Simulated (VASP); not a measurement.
# Ga16As5P11 (P1) in VASP: a series of runs, part 2 of 2

VASP 6.6.1. The steps go on from the part before.

**3. Single point, PBEsol**

The input, INCAR:

```
  ALGO = Normal
  EDIFF = 1E-6
  ENCUT = 520
  GGA = PS
  ISIF = 2
  ISMEAR = -1
  ISYM = 0
  LASPH = T
  LCHARG = F
  LREAL = Auto
  LUSENCCL = F
  LWAVE = F
  NBANDS = 486
  NELM = 100
  PREC = Accurate
  SIGMA = 0.05
```

The input, KPOINTS:

```
Automatic mesh
0
Gamma
  1 1 1
  0.25 0.25 0.25
```

The input, POSCAR:

```
Ga16As5P11
1.0
   11.6449650000      0.0000000000      0.0000000000
   -0.0000020000     13.4464490000      0.0000000000
    0.0000000000      0.0000000000     12.7895290000
Ga P As
48 33 15
Direct
    0.9990150000      0.1677800000      0.9988080000
    0.0006330000      0.1658130000      0.4991050000
    0.3296110000      0.1668050000      0.0001360000
    0.3318800000      0.1676980000      0.5022500000
    0.1669490000      0.4175990000      0.0020750000
    0.1668750000      0.4155870000      0.5002170000
    0.9984270000      0.6657090000      0.0006670000
    0.9988380000      0.6656560000      0.5010990000
    0.6656460000      0.1676730000      0.9990120000
    0.6665310000      0.1672310000      0.5001660000
    0.5001800000      0.4159030000      0.0024540000
    0.4987760000      0.4150880000      0.4999840000
    0.3335800000      0.6668340000      0.0008560000
    0.3344910000      0.6684880000      0.5000830000
    0.1669160000      0.9187340000      0.9988840000
    0.1675390000      0.9165320000      0.4990570000
    0.8325020000      0.4140420000      0.9971320000
    0.8313470000      0.4148600000      0.4994980000
    0.6669790000      0.6658320000      0.9997890000
    0.6669770000      0.6634720000      0.5012020000
    0.5015380000      0.9158440000      0.9980340000
    0.5012290000      0.9148060000      0.5013140000
    0.8345560000      0.9179250000      0.9998780000
    0.8362770000      0.9162610000      0.5014850000
    0.1654230000      0.0828160000      0.2504350000
    0.1663800000      0.0843410000      0.7499400000
    0.0022090000      0.3299760000      0.2489620000
    0.0021960000      0.3350490000      0.7475990000
    0.4993290000      0.0836490000      0.2510600000
    0.5027110000      0.0848450000      0.7523060000
    0.3363160000      0.3338710000      0.2500180000
    0.3327630000      0.3337020000      0.7510060000
    0.1632970000      0.5827280000      0.2523390000
    0.1669100000      0.5822740000      0.7506630000
    0.0013740000      0.8346980000      0.2525830000
    0.9999190000      0.8309090000      0.7525410000
    0.8316270000      0.0850600000      0.2496040000
    0.8338690000      0.0812970000      0.7495350000
    0.6667190000      0.3331350000      0.2496140000
    0.6666220000      0.3328570000      0.7497880000
    0.5010950000      0.5833600000      0.2504220000
    0.5017530000      0.5810410000      0.7493770000
    0.3320120000      0.8319830000      0.2497080000
    0.3329570000      0.8329600000      0.7503440000
    0.8323120000      0.5864550000      0.2502880000
    0.8327370000      0.5825670000      0.7492960000
    0.6681000000      0.8320660000      0.2513520000
    0.6655710000      0.8376740000      0.7500760000
    0.9961050000      0.1663490000      0.1867600000
    0.1695460000      0.4184230000      0.6902830000
    0.9983840000      0.6671050000      0.1883650000
    0.9975790000      0.6665150000      0.6862020000
    0.6651000000      0.1649990000      0.1877040000
    0.4994740000      0.4156050000      0.1878380000
    0.4971020000      0.4173750000      0.6873100000
    0.3325140000      0.6673960000      0.1865780000
    0.8309450000      0.4129190000      0.6880250000
    0.6698500000      0.6650730000      0.1891330000
    0.6681020000      0.6702370000      0.6876400000
    0.5041240000      0.9164120000      0.1859260000
    0.8343150000      0.9158810000      0.1859460000
    0.8339380000      0.9146420000      0.6884750000
    0.1680150000      0.0812790000      0.4375150000
    0.1644050000      0.0820840000      0.9359910000
    0.0006670000      0.3322600000      0.4380670000
    0.9999580000      0.3325530000      0.9378590000
    0.3308140000      0.3303770000      0.4377560000
    0.3350730000      0.3327600000      0.9362370000
    0.1664770000      0.5830300000      0.4352070000
    0.9992440000      0.8344480000      0.9395170000
    0.8321330000      0.0826000000      0.4357670000
    0.8351380000      0.0856500000      0.9385040000
    0.6660490000      0.3347000000      0.4368120000
    0.6657850000      0.3347630000      0.9390730000
    0.4994930000      0.5838330000      0.4395910000
    0.4984830000      0.5858930000      0.9369880000
    0.3317360000      0.8339720000      0.4382100000
    0.3313420000      0.8342200000      0.9373780000
    0.8345080000      0.5845160000      0.4397830000
    0.8325470000      0.5855140000      0.9403830000
    0.6654380000      0.8356830000      0.9392210000
    0.9995780000      0.1670330000      0.6850470000
    0.3346340000      0.1667970000      0.1882900000
    0.3303250000      0.1654860000      0.6855040000
    0.1689520000      0.4149540000      0.1866580000
    0.6675210000      0.1651990000      0.6866440000
    0.3343940000      0.6671670000      0.6865060000
    0.1673000000      0.9174710000      0.1855640000
    0.1676360000      0.9181650000      0.6882530000
    0.8316950000      0.4163700000      0.1859300000
    0.5009190000      0.9155960000      0.6872490000
    0.5014140000      0.0849230000      0.4358810000
    0.5006380000      0.0821240000      0.9368810000
    0.1661330000      0.5830780000      0.9376010000
    0.0006750000      0.8335180000      0.4352710000
    0.6683490000      0.8339210000      0.4380320000
```

Potentials or basis: VASP PAW PBE potentials, release 64 (Ga_d, P, As).

Command:

```console
$ cat potpaw_PBE.64/Ga_d/POTCAR potpaw_PBE.64/P/POTCAR potpaw_PBE.64/As/POTCAR > POTCAR
$ mpirun -np 1 vasp_std > vasp.out
```

OUTCAR:

```text
EDIFF = 1E-6
   ENCUT = 520
   GGA = PS
   ISIF = 2
   ISMEAR = -1
   ISYM = 0
   LASPH = T
   LREAL = Auto
   NELM = 100
   PREC = Accurate

 ion  position               nearest neighbor table
   1  0.999  0.168  0.999-  72 2.34  66 2.35  64 2.38  49 2.40
   2  0.001  0.166  0.499-  65 2.37  82 2.38  63 2.39  71 2.40
   3  0.330  0.167  0.000-  68 2.38  64 2.38  83 2.41  93 2.43
   4  0.332  0.168  0.502-  67 2.34  84 2.34  63 2.38  92 2.42
   5  0.167  0.418  0.002-  85 2.36  94 2.37  66 2.40  68 2.42
   6  0.167  0.416  0.500-  67 2.37  65 2.37  69 2.40  50 2.43
[... 88 lines left out ...]
  95  0.001  0.834  0.435-  35 2.34  24 2.37  16 2.38   8 2.41
  96  0.668  0.834  0.438-  22 2.37  47 2.39  24 2.39  20 2.43

IMPORTANT INFORMATION: All symmetrisations will be switched off!
NOSYMM: (Re-)initialisation of all symmetry stuff for point group C_1.

----------------------------------------------------------------------------------------

                                     Primitive cell

  volume of cell :    2002.6283

  direct lattice vectors                    reciprocal lattice vectors
    11.644965000  0.000000000  0.000000000     0.085874024  0.000000013 -0.000000000
    -0.000002000 13.446449000  0.000000000     0.000000000  0.074369077  0.000000000
     0.000000000  0.000000000 12.789529000     0.000000000 -0.000000000  0.078188962

  length of vectors
    11.644965000 13.446449000 12.789529000     0.085874024  0.074369077  0.078188962

  position of ions in fractional coordinates (direct lattice)
     0.999015000  0.167780000  0.998808000
     0.000633000  0.165813000  0.499105000
     0.329611000  0.166805000  0.000136000
     0.331880000  0.167698000  0.502250000
     0.166949000  0.417599000  0.002075000
     0.166875000  0.415587000  0.500217000
[... 88 lines left out ...]
     0.000675000  0.833518000  0.435271000
     0.668349000  0.833921000  0.438032000

  ion indices of the primitive-cell ions
[... 171 lines left out ...]
  Thomas-Fermi vector in A             =   2.371611
   LORBIT       =      0    0 simple, 1 ext, 2 COOP (PROOUT), +10 PAW based schemes
   GGA     = PS    functional components
   LHFCALC =     F    Hartree Fock is set to
   AEXX    =    0.0000 exact exchange contribution
   IVDW    =     0    specifies the selected vdW correction
   LEPSILON=     F    determine dielectric tensor
   LRPA    =     F    only Hartree local field effects (RPA)
 non-spin polarized calculation
  energy-cutoff  :      520.00
  volume of cell :     2002.63
 maximum number of plane-waves:     53906
 NGX is ok and might be reduce to    90

 number of electron     863.9999986 magnetization

 Free energy of the ion-electron system (eV)
  ---------------------------------------------------
  ext. energy  EPLUGINS =         0.00000000
  ---------------------------------------------------
  free energy    TOTEN  =      -461.31944682 eV

  energy without entropy =     -461.31944582  energy(sigma->0) =     -461.31944632

 E-fermi :   5.0122     XC(G=0):  -9.9585

 val. band max:        4.2648585907   @ k =   0.2500   0.2500   0.2500
 cond. band min:       5.7620983309   @ k =  -0.2500  -0.2500   0.2500
 fundamental gap:      1.4972397402
 Fermi energy:         5.0122186516

 k-point     1 :       0.2500    0.2500    0.2500
  band No.  band energies     occupation
      1     -10.4827      2.00000
      2     -10.4748      2.00000
      3     -10.4663      2.00000
      4     -10.4525      2.00000
      5     -10.4498      2.00000
      6     -10.4450      2.00000
[... 1777 lines left out ...]
    443       6.4636      0.00000
    444       6.5284      0.00000
 [bands above 444 left out]

------------------------ aborting loop because EDIFF is reached ----------------------------------------

  FORCE on cell =-STRESS in cart. coord.  units (eV):
  Direction    XX          YY          ZZ          XY          YZ          ZX
  --------------------------------------------------------------------------------------
  -------------------------------------------------------------------------------------
  Total        2.6269502      0.2204415      4.4956287      0.0349015      0.2688686     -0.3581091
  in kB        2.1016581      0.1763614      3.5966706      0.0279225      0.2151049     -0.2865007
  external PRESSURE =       1.9582301 kB  Pullay stress =       0.0000000 kB

 VOLUME and BASIS-vectors are now :
 -----------------------------------------------------------------------------
  energy-cutoff  :      520.00
  volume of cell :     2002.63
      direct lattice vectors                 reciprocal lattice vectors
    11.644965000  0.000000000  0.000000000     0.085874024  0.000000013 -0.000000000
    -0.000002000 13.446449000  0.000000000     0.000000000  0.074369077  0.000000000
     0.000000000  0.000000000 12.789529000     0.000000000 -0.000000000  0.078188962

 POSITION                                       TOTAL-FORCE (eV/Angst)
 -----------------------------------------------------------------------------------
     11.63349      2.25605     12.77428         0.157848     -0.077711      0.204645
      0.00737      2.22960      6.38332        -0.060466     -0.136739     -0.810032
      3.83831      2.24293      0.00174        -0.199391      0.143720     -0.431839
      3.86473      2.25494      6.42354        -0.320525     -0.101876     -0.913073
      1.94411      5.61522      0.02654         0.049867     -0.847681     -0.773408
      1.94325      5.58817      6.39754        -0.036137      0.184380      0.142631
[... 88 lines left out ...]
      0.00786     11.20786      5.56691         0.103314     -0.186924      0.572316
      7.78290     11.21328      5.60222         0.030028     -0.392133      0.048889
 -----------------------------------------------------------------------------------
    total drift:                               -0.005204     -0.024169     -0.038031

  FREE ENERGIE OF THE ION-ELECTRON SYSTEM (eV)
  ---------------------------------------------------
  free  energy   TOTEN  =      -461.3194468161 eV

  energy  without entropy=     -461.3194458237  energy(sigma->0) =     -461.31944632
```

Wall time 7.6 min (1 × NVIDIA H100 80GB with 1 thread of AMD EPYC 7R13 (Zen 3), shared host); peak memory 3.6 GiB.

Results:

- Free energy: -461.3194 eV
- Pressure: 0.2 GPa
- Largest force: 1.310 eV/Å
- Band gap on the k mesh: 1.50 eV

Forces in eV/Å, atoms in the order of the input:
```
Ga   0.158 -0.078  0.205
Ga  -0.060 -0.137 -0.810
Ga  -0.199  0.144 -0.432
Ga  -0.321 -0.102 -0.913
Ga   0.050 -0.848 -0.773
Ga  -0.036  0.184  0.143
Ga  -0.363  0.540  0.373
Ga   0.268 -0.391  0.072
Ga   0.660  0.247  0.441
Ga   0.674  0.369 -0.538
Ga  -0.114  0.327 -0.195
Ga  -0.156  0.125  0.011
Ga   0.348  0.478  0.160
Ga  -0.246 -0.136 -0.697
Ga  -0.099 -0.247 -0.546
Ga   0.372  0.262 -0.086
Ga   0.133  0.399 -0.276
Ga   0.250  0.218  0.087
Ga  -0.180  0.300  0.191
Ga   0.020 -0.100  0.228
Ga  -0.346 -0.589  0.549
Ga  -0.636  0.061 -0.479
Ga  -0.193  0.095  0.084
Ga  -0.213  0.714  0.391
Ga  -0.510  0.516  0.416
Ga  -0.299 -0.046  0.694
Ga  -0.357 -0.167  0.515
Ga  -0.118  0.389  0.497
Ga   0.684 -0.621 -0.632
Ga  -0.475 -0.224 -0.409
Ga   0.315  0.135  0.589
Ga   0.099  0.306  0.160
Ga   0.186  0.566 -0.227
Ga  -0.563  0.144 -0.514
Ga  -0.637 -0.346 -1.091
Ga  -0.349 -0.066  0.167
Ga  -0.068 -0.435 -0.016
Ga   0.134 -0.501  0.600
Ga  -0.553 -0.462  0.217
Ga  -0.366  0.486  0.405
Ga  -0.095  0.041  0.085
Ga   0.530  0.204  0.228
Ga   0.912  0.001  0.215
Ga   0.070  0.051  0.726
Ga   0.310 -0.057  0.455
Ga  -0.141 -0.042  0.197
Ga   0.065  0.100 -0.775
Ga   0.802 -0.747  0.575
P    0.437 -0.193 -0.081
P   -0.273 -0.153 -0.516
P    0.161  0.154 -0.052
P    0.331 -0.221  0.237
P   -0.001  0.305 -0.172
P    0.213  0.252  0.098
P    0.379 -0.311 -0.047
P   -0.001 -0.324  0.241
P    0.303  0.547 -0.145
P   -0.579  0.322 -0.328
P   -0.145 -0.364  0.149
P   -0.432 -0.098  0.139
P   -0.009  0.158  0.218
P    0.158  0.149 -0.036
P   -0.126  0.282 -0.117
P    0.054  0.385  0.049
P   -0.100  0.037 -0.164
P    0.187  0.218 -0.342
P    0.242  0.407 -0.120
P   -0.256  0.089  0.217
P    0.063  0.003  0.556
P    0.113 -0.242 -0.175
P    0.169  0.124  0.189
P   -0.322 -0.227 -0.265
P   -0.101 -0.219 -0.036
P   -0.090 -0.175 -0.404
P   -0.005 -0.251 -0.319
P    0.209 -0.455  0.067
P    0.325 -0.038 -0.273
P    0.232 -0.102 -0.010
P   -0.161 -0.435 -0.303
P    0.044 -0.517 -0.577
P    0.424 -0.397 -0.331
As  -0.006  0.001  0.231
As  -0.359 -0.011 -0.206
As   0.620  0.275  0.563
As  -0.139  0.192  0.332
As   0.094  0.229  0.025
As  -0.081 -0.255  0.144
As  -0.046 -0.117  0.040
As  -0.299 -0.315 -0.184
As   0.453  0.162  0.115
As  -0.433  0.487  0.075
As  -0.389 -0.305  0.400
As  -0.339  0.313  0.246
As  -0.001  0.152 -0.011
As   0.103 -0.187  0.572
As   0.030 -0.392  0.049
```

Stress tensor (GPa, compression positive):
```
 0.21  0.00 -0.03
 0.00  0.02  0.02
-0.03  0.02  0.36
```

Caveat: the PAW data sets were made with another functional, which shifts forces and pressure a little; a shifted mesh leaves out Γ, where band edges can lie. A k mesh can miss the band edges.
